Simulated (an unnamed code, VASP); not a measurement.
## GaN in VASP and in the unnamed code

POSCAR

```
GaN
1.0
    2.9672035366      0.0000000000      0.0000000000
   -1.4836017683      2.5696736409      0.0000000000
    0.0000000000      0.0000000000      5.0329255204
Ga N
2 2
Direct
    0.0000000000      0.0000000000      0.0000000000
    0.0000000000      0.0000000000      0.5000000000
    0.3333333333      0.6666666667      0.2500000000
    0.6666666667      0.3333333333      0.7500000000
```

The input INCAR.step1:

```
PREC = Accurate
ENCUT = 520
EDIFF = 1E-5
ISMEAR = 0
SIGMA = 0.01
LREAL = False
LASPH = True
NELM = 60
ALGO = Normal
ISIF = 2
LWAVE = True
GGA = PE
NBANDS = 26
KPAR = 4
```

INCAR.step2

```
PREC = Accurate
ENCUT = 520
EDIFF = 1E-6
ISMEAR = 0
SIGMA = 0.01
LREAL = False
LASPH = True
NELM = 60
ALGO = Normal
ISIF = 2
LWAVE = False
LCHARG = True
GGA = PE
LHFCALC = True
HFSCREEN = 0.2079
PRECFOCK = Normal
LVHAR = True
ISTART = 1
NBANDS = 26
KPAR = 4
```

The input KPOINTS:

```
regular mesh
0
Gamma
  6 6 4
```

Input for the unnamed code:

```yaml
crystal:
  lattice:
    - [2.9672035366, 0.0, 0.0]
    - [-1.4836017683, 2.5696736409, 0.0]
    - [0.0, 0.0, 5.0329255204]
  atoms:
    - { symbol: Ga, position: [0.0, 0.0, 0.0] }
    - { symbol: Ga, position: [0.0, 0.0, 0.5] }
    - { symbol: "N", position: [0.3333333333, 0.6666666667, 0.25] }
    - { symbol: "N", position: [0.6666666667, 0.3333333333, 0.75] }
kpoints:
  mp_grid: { grid: [6, 6, 4] }
  band_path:
    path:
      - [0.0, 0.0, 0.0]
      - [0.5, 0.0, 0.0]
      - [0.3333333333, 0.3333333333, 0.0]
      - [0.0, 0.0, 0.5]
      - [0.5, 0.0, 0.5]
      - [0.3333333333, 0.3333333333, 0.5]
      - [0.15, 0.0, 0.0]
    npoints: 1
hamiltonian:
  xc: hse06
scf:
  occupations: { method: fixed }
  n_extra_bands: 5
output:
  forces: true
  stress: true
  eigenvalues: true
```

Alike in both runs: task single point; functional HSE06; k mesh 6 × 6 × 4; no spin polarisation.

|  | VASP | unnamed code |
| --- | --- | --- |
| version | VASP 6.6.1 | unnamed code |
| potentials or method | VASP PAW PBE potentials, release 64 (Ga_d, N) | plane waves, PAW |
| plane-wave cutoff (eV) | 520 | 420 |
| occupations | gaussian, width 0.01 eV | fixed |
| valence electrons in the cell | 36 | 36 |

```tsv
	VASP	unnamed code	unnamed code less VASP
gap on the k mesh at the Fermi level (eV)	2.66	2.67	+0.009
pressure (GPa)	-0.5	-1.4	-0.97
traceless stress, the component that is largest in VASP (GPa)	1.04	1.00	-0.039
```

The unnamed code's warnings: stress exchange threshold loose, stress scf threshold loose.
